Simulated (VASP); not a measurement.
# TaAl2F (P6_3/mmc) in VASP: single point with PBE

Aim: the single point of TaAl2F with PBE.

All numbers are computed with VASP 6.6.1; they aren't measurements. Logs are shortened: lines on timing, memory, paths and dates and some standing lists are left out, and cuts for length are marked.

## (1) The cell of the first run

It takes space group P6_3/mmc (No. 194, hexagonal). The conventional cell has a = 2.943 Å, b = 2.943 Å, c = 16.047 Å, α = 90.00°, β = 90.00°, γ = 120.00°. Within 3.7 Å of Ta (site symmetry -6m2) lie 6 Al at 2.79 Å and 6 Ta at 2.94 Å. Al (site symmetry 3m) has 3 F at 2.47 Å and 3 Ta at 2.79 Å and 6 Al at 2.94 Å within 3.3 Å. F (site symmetry -3m) has 6 Al at 2.47 Å and 6 F at 2.94 Å within 3.3 Å.

## (2) Single point, PBE

INCAR reads:

```
PREC = Accurate
ENCUT = 600
EDIFF = 1E-6
ISMEAR = 0
SIGMA = 0.2
LREAL = False
LASPH = True
NELM = 120
ALGO = Normal
ISIF = 2
LWAVE = False
LCHARG = False
GGA = PE
NBANDS = 34
GGA_COMPAT = False
```

KPOINTS reads:

```
regular mesh
0
Gamma
  6 6 2
```

POSCAR reads:

```
TaAl2F
1.0
    2.9429079448      0.0000000000      0.0000000000
   -1.4714539724      2.5486330412      0.0000000000
    0.0000000000      0.0000000000     16.0465767913
Ta Al F
2 4 2
Direct
    0.6666666667      0.3333333333      0.2500000000
    0.3333333333      0.6666666667      0.7500000000
    0.6666666667      0.3333333333      0.8881256950
    0.3333333333      0.6666666667      0.1118743050
    0.6666666667      0.3333333333      0.6118743050
    0.3333333333      0.6666666667      0.3881256950
    0.0000000000      0.0000000000      0.0000000000
    0.0000000000      0.0000000000      0.5000000000
```

Potentials or basis: VASP PAW PBE potentials, release 64 (Ta_pv, Al, F).

Started as:

```sh
$ cat potpaw_PBE.64/Ta_pv/POTCAR potpaw_PBE.64/Al/POTCAR potpaw_PBE.64/F/POTCAR > POTCAR
$ mpirun -np 1 vasp_std > vasp.out
```

OUTCAR:

```text
PREC = Accurate
   ENCUT = 600
   EDIFF = 1E-6
   ISMEAR = 0
   LREAL = False
   LASPH = True
   NELM = 120
   ISIF = 2
   GGA = PE

 ion  position               nearest neighbor table
   1  0.667  0.333  0.250-   4 2.79   6 2.79   4 2.79   6 2.79   4 2.79   6 2.79
   2  0.333  0.667  0.750-   3 2.79   5 2.79   3 2.79   5 2.79   3 2.79   5 2.79
   3  0.667  0.333  0.888-   7 2.47   7 2.47   7 2.47   2 2.79   2 2.79   2 2.79
   4  0.333  0.667  0.112-   7 2.47   7 2.47   7 2.47   1 2.79   1 2.79   1 2.79
   5  0.667  0.333  0.612-   8 2.47   8 2.47   8 2.47   2 2.79   2 2.79   2 2.79
   6  0.333  0.667  0.388-   8 2.47   8 2.47   8 2.47   1 2.79   1 2.79   1 2.79
   7  0.000  0.000  0.000-   3 2.47   4 2.47   3 2.47   4 2.47   3 2.47   4 2.47
   8  0.000  0.000  0.500-   5 2.47   6 2.47   5 2.47   6 2.47   5 2.47   6 2.47

  LATTYP: Found a hexagonal cell.
 ALAT       =     2.9429079448
 C/A-ratio  =     5.4526261413

  Lattice vectors:

 A1 = (   2.9429079448,   0.0000000000,   0.0000000000)
 A2 = (  -1.4714539724,   2.5486330412,   0.0000000000)
 A3 = (   0.0000000000,   0.0000000000,  16.0465767913)

Analysis of symmetry for initial positions (statically):
=====================================================================
 Subroutine PRICEL returns:
 Original cell was already a primitive cell.

 Routine SETGRP: Setting up the symmetry group for a
 hexagonal supercell.

 Subroutine GETGRP returns: Found 24 space group operations
 (whereof 12 operations were pure point group operations)
 out of a pool of 24 trial point group operations.

The static configuration has the point symmetry D_3d.
 The point group associated with its full space group is D_6h.

Analysis of symmetry for dynamics (positions and initial velocities):
=====================================================================
 Subroutine PRICEL returns:
 Original cell was already a primitive cell.

 Routine SETGRP: Setting up the symmetry group for a
 hexagonal supercell.

 Subroutine GETGRP returns: Found 24 space group operations
 (whereof 12 operations were pure point group operations)
 out of a pool of 24 trial point group operations.

The dynamic configuration has the point symmetry D_3d.
 The point group associated with its full space group is D_6h.

 Subroutine INISYM returns: Found 24 space group operations
 (whereof 12 operations are pure point group operations),
 and found     1 'primitive' translations

----------------------------------------------------------------------------------------

                                     Primitive cell

  volume of cell :     120.3556

  direct lattice vectors                    reciprocal lattice vectors
     2.942907945  0.000000000  0.000000000     0.339799959  0.196183598  0.000000000
    -1.471453972  2.548633041  0.000000000     0.000000000  0.392367196  0.000000000
     0.000000000  0.000000000 16.046576791     0.000000000  0.000000000  0.062318588

  length of vectors
     2.942907945  2.942907945 16.046576791     0.392367196  0.392367196  0.062318588

  position of ions in fractional coordinates (direct lattice)
     0.666666667  0.333333333  0.250000000
     0.333333333  0.666666667  0.750000000
     0.666666667  0.333333333  0.888125695
     0.333333333  0.666666667  0.111874305
     0.666666667  0.333333333  0.611874305
     0.333333333  0.666666667  0.388125695
     0.000000000  0.000000000  0.000000000
     0.000000000  0.000000000  0.500000000

  ion indices of the primitive-cell ions
   primitive index   ion index
                 1           1
                 2           2
                 3           3
                 4           4
                 5           5
                 6           6
                 7           7
                 8           8

----------------------------------------------------------------------------------------

 KPOINTS: regular mesh

Automatic generation of k-mesh.
 Grid dimensions read from file:
 generate k-points for:    6    6    2

 Generating k-lattice:

  Cartesian coordinates                     Fractional coordinates (reciprocal lattice)
     0.056633327  0.032697266  0.000000000     0.166666667  0.000000000  0.000000000
     0.000000000  0.065394533  0.000000000     0.000000000  0.166666667  0.000000000
     0.000000000  0.000000000  0.031159294     0.000000000  0.000000000  0.500000000

  Length of vectors
     0.065394533  0.065394533  0.031159294

  Shift w.r.t. Gamma in fractional coordinates (k-lattice)
     0.000000000  0.000000000  0.000000000

 Subroutine IBZKPT returns following result:
 ===========================================

 Found     14 irreducible k-points:

 Following reciprocal coordinates:
            Coordinates               Weight
  0.000000  0.000000  0.000000      1.000000
  0.166667 -0.000000  0.000000      6.000000
  0.333333 -0.000000  0.000000      6.000000
  0.500000 -0.000000  0.000000      3.000000
  0.166667  0.166667  0.000000      6.000000
  0.333333  0.166667  0.000000     12.000000
  0.333333  0.333333  0.000000      2.000000
  0.000000  0.000000  0.500000      1.000000
  0.166667 -0.000000  0.500000      6.000000
  0.333333 -0.000000  0.500000      6.000000
  0.500000 -0.000000  0.500000      3.000000
  0.166667  0.166667  0.500000      6.000000
  0.333333  0.166667  0.500000     12.000000
  0.333333  0.333333  0.500000      2.000000
   k-points           NKPTS =     14   k-points in BZ     NKDIM =     14   number of bands    NBANDS=     34
   number of dos      NEDOS =    301   number of ions     NIONS =      8
   total plane-waves  NPLWV =  73728
   dimension x,y,z NGX =    24 NGY =   24 NGZ =  128
   dimension x,y,z NGXF=    48 NGYF=   48 NGZF=  256
   ions per type =               2   4   2
   NGX,Y,Z   is equivalent  to a cutoff of  13.56, 13.56, 13.26 a.u.
   NGXF,Y,Z  is equivalent  to a cutoff of  27.12, 27.12, 26.52 a.u.
 SYSTEM =  unknown system
   PREC   = accura    normal or accurate (medium, high low for compatibility)
   ISTART =      0    job   : 0-new  1-cont  2-samecut
   ICHARG =      2    charge: 1-file 2-atom 10-const
   ISPIN  =      1    spin polarized calculation?
   LNONCOLLINEAR =      F non collinear calculations
   LSORBIT =      F    spin-orbit coupling
   LASPH  =      T    aspherical Exc in radial PAW
   ENCUT  =  600.0 eV  44.10 Ry    6.64 a.u.   5.88  5.88 32.05*2*pi/ulx,y,z
   NELM   =    120;   NELMIN=  2; NELMDL= -5     # of ELM steps
   EDIFF  = 0.1E-05   stopping-criterion for ELM
   LREAL  =      F    real-space projection
   EDIFFG = 0.1E-04   stopping-criterion for IOM
   NSW    =      0    number of steps for IOM
   IBRION =     -1    ionic relax: 0-MD 1-quasi-New 2-CG
   NFREE  =      0    steps in history (QN), initial steepest desc. (CG)
   ISIF   =      2    stress and relaxation
   ISYM   =      2    0-nonsym 1-usesym 2-fastsym
   POTIM  = 0.5000    time-step for ionic-motion
   TEBEG  =    0.0;   TEEND  =   0.0 temperature during run
   PSTRESS=    0.0 pullay stress
   NELECT =      48.0000    total number of electrons
   NUPDOWN=      -1.0000    fix difference up-down
   EMIN   =  10.00;   EMAX   =-10.00  energy-range for DOS
   EFERMI =   0.00;   METHOD = LEGACY
   ISMEAR =     0;   SIGMA  =   0.20  broadening in eV -4-tet -1-fermi 0-gaus
   EFERMI_NEDOS =   21; number of points for ismear=-14 and -15
   IALGO  =     38    algorithm
   IMIX   =      4    mixing-type and parameters
     AMIX     =   0.40;   BMIX     =  1.00
     AMIX_MAG =   1.60;   BMIX_MAG =  1.00
  volume/ion in A,a.u.               =      15.04       101.52
  Fermi-wavevector in a.u.,A,eV,Ry     =   1.205035  2.277187 19.757158  1.452110
  Thomas-Fermi vector in A             =   2.340743
   LORBIT       =      0    0 simple, 1 ext, 2 COOP (PROOUT), +10 PAW based schemes
   GGA     = PE    functional components
   LHFCALC =     F    Hartree Fock is set to
   AEXX    =    0.0000 exact exchange contribution
   IVDW    =     0    specifies the selected vdW correction
   LEPSILON=     F    determine dielectric tensor
   LRPA    =     F    only Hartree local field effects (RPA)
 non-spin polarized calculation
 Gauss-broadening in eV      SIGMA  =   0.20
  energy-cutoff  :      600.00
  volume of cell :      120.36
 maximum number of plane-waves:      4040
 NGX is ok and might be reduce to    24

 number of electron      47.9999999 magnetization

 Free energy of the ion-electron system (eV)
  ---------------------------------------------------
  ext. energy  EPLUGINS =         0.00000000
  ---------------------------------------------------
  free energy    TOTEN  =       -48.12250767 eV

  energy without entropy =      -48.05335623  energy(sigma->0) =      -48.08793195

 E-fermi :   6.7055     XC(G=0): -10.9102

 val. band max:        6.6011190200   @ k =   0.1667  -0.0000   0.5000
 cond. band min:       6.8049528380   @ k =   0.3333   0.1667   0.0000
 fundamental gap:      0.2038338180
 Fermi energy:         6.7055477988

 k-point     1 :       0.0000    0.0000    0.0000
  band No.  band energies     occupation
      1     -27.6660      2.00000
      2     -27.6659      2.00000
      3     -26.8942      2.00000
      4     -26.8942      2.00000
      5     -26.8942      2.00000
      6     -26.8942      2.00000
[... 26 lines left out ...]
     33      12.8504      0.00000
     34      13.5661      0.00000

 k-point     2 :       0.1667   -0.0000    0.0000
  band No.  band energies     occupation
      1     -27.6307      2.00000
      2     -27.6307      2.00000
      3     -27.1258      2.00000
      4     -27.1258      2.00000
      5     -26.9472      2.00000
      6     -26.9472      2.00000
[... 26 lines left out ...]
     33      12.9176      0.00000
     34      13.6795      0.00000

 k-point     3 :       0.3333   -0.0000    0.0000
  band No.  band energies     occupation
      1     -27.5667      2.00000
      2     -27.5667      2.00000
      3     -27.5596      2.00000
      4     -27.5595      2.00000
      5     -27.0514      2.00000
      6     -27.0514      2.00000
[... 26 lines left out ...]
     33      10.8358      0.00000
     34      10.8411      0.00000

 k-point     4 :       0.5000   -0.0000    0.0000
  band No.  band energies     occupation
      1     -27.7771      2.00000
      2     -27.7771      2.00000
      3     -27.5236      2.00000
      4     -27.5236      2.00000
      5     -27.1028      2.00000
      6     -27.1028      2.00000
[... 26 lines left out ...]
     33      12.0788      0.00000
     34      12.6273      0.00000

 k-point     5 :       0.1667    0.1667    0.0000
  band No.  band energies     occupation
      1     -27.5775      2.00000
      2     -27.5775      2.00000
      3     -27.4167      2.00000
      4     -27.4167      2.00000
      5     -27.0707      2.00000
      6     -27.0707      2.00000
[... 251 lines left out ...]
 k-point    12 :       0.1667    0.1667    0.5000
  band No.  band energies     occupation
      1     -27.5775      2.00000
      2     -27.5775      2.00000
      3     -27.4167      2.00000
      4     -27.4167      2.00000
      5     -27.0707      2.00000
      6     -27.0707      2.00000
[... 26 lines left out ...]
     33      11.9392      0.00000
     34      11.9408      0.00000

 k-point    13 :       0.3333    0.1667    0.5000
  band No.  band energies     occupation
      1     -27.6677      2.00000
      2     -27.6677      2.00000
      3     -27.5237      2.00000
      4     -27.5237      2.00000
      5     -27.2225      2.00000
      6     -27.2225      2.00000
[... 26 lines left out ...]
     33      10.9145      0.00000
     34      10.9145      0.00000

 k-point    14 :       0.3333    0.3333    0.5000
  band No.  band energies     occupation
      1     -27.5204      2.00000
      2     -27.5204      2.00000
      3     -27.5106      2.00000
      4     -27.5106      2.00000
      5     -27.5058      2.00000
      6     -27.5058      2.00000
[... 26 lines left out ...]
     33      10.2167      0.00000
     34      10.2167      0.00000

------------------------ aborting loop because EDIFF is reached ----------------------------------------

  FORCE on cell =-STRESS in cart. coord.  units (eV):
  Direction    XX          YY          ZZ          XY          YZ          ZX
  --------------------------------------------------------------------------------------
  -------------------------------------------------------------------------------------
  Total        0.0500478      0.0500478      0.2166622     -0.0000000      0.0000000      0.0000000
  in kB        0.6662371      0.6662371      2.8842137     -0.0000000      0.0000000      0.0000000
  external PRESSURE =       1.4055627 kB  Pullay stress =       0.0000000 kB

 VOLUME and BASIS-vectors are now :
 -----------------------------------------------------------------------------
  energy-cutoff  :      600.00
  volume of cell :      120.36
      direct lattice vectors                 reciprocal lattice vectors
     2.942907945  0.000000000  0.000000000     0.339799959  0.196183598  0.000000000
    -1.471453972  2.548633041  0.000000000     0.000000000  0.392367196  0.000000000
     0.000000000  0.000000000 16.046576791     0.000000000  0.000000000  0.062318588

 POSITION                                       TOTAL-FORCE (eV/Angst)
 -----------------------------------------------------------------------------------
      1.47145      0.84954      4.01164        -0.000000     -0.000000      0.000000
     -0.00000      1.69909     12.03493         0.000000      0.000000      0.000000
      1.47145      0.84954     14.25138         0.000000     -0.000000      0.007784
     -0.00000      1.69909      1.79520        -0.000000      0.000000     -0.007784
      1.47145      0.84954      9.81849        -0.000000     -0.000000     -0.007784
     -0.00000      1.69909      6.22809        -0.000000      0.000000      0.007784
      0.00000      0.00000      0.00000         0.000000     -0.000000      0.000000
      0.00000      0.00000      8.02329         0.000000     -0.000000      0.000000
 -----------------------------------------------------------------------------------
    total drift:                               -0.000000      0.000000     -0.000000

  FREE ENERGIE OF THE ION-ELECTRON SYSTEM (eV)
  ---------------------------------------------------
  free  energy   TOTEN  =       -48.1225076702 eV

  energy  without entropy=      -48.0533562266  energy(sigma->0) =      -48.08793195
```

Wall time 75 s (1 thread of Intel Xeon 8481C, shared host); peak memory 0.29 GiB.

What came out:

| Property | Result |
| --- | --- |
| Free energy | -48.1225 eV |
| Pressure | 0.1 GPa |
| Largest force | 0.008 eV/Å |
| Band gap on the k mesh | zero (bands 24 and 25 overlap by 1.43 eV) |

Forces on the atoms (eV/Å):
```
Ta   0.000  0.000  0.000
Ta   0.000  0.000  0.000
Al   0.000  0.000  0.008
Al   0.000  0.000 -0.008
Al   0.000  0.000 -0.008
Al   0.000  0.000  0.008
F    0.000  0.000  0.000
F    0.000  0.000  0.000
```

Stress tensor (GPa, compression positive):
```
0.07 0.00 0.00
0.00 0.07 0.00
0.00 0.00 0.29
```

Caveat: the k points lie up to 0.41 Å⁻¹ apart, too coarse for converged energies and pressures of a metal; spin-orbit coupling is left out, which moves the levels of the heavy elements.

The gap in the log of VASP goes by the Fermi energy; the results here count the filled bands.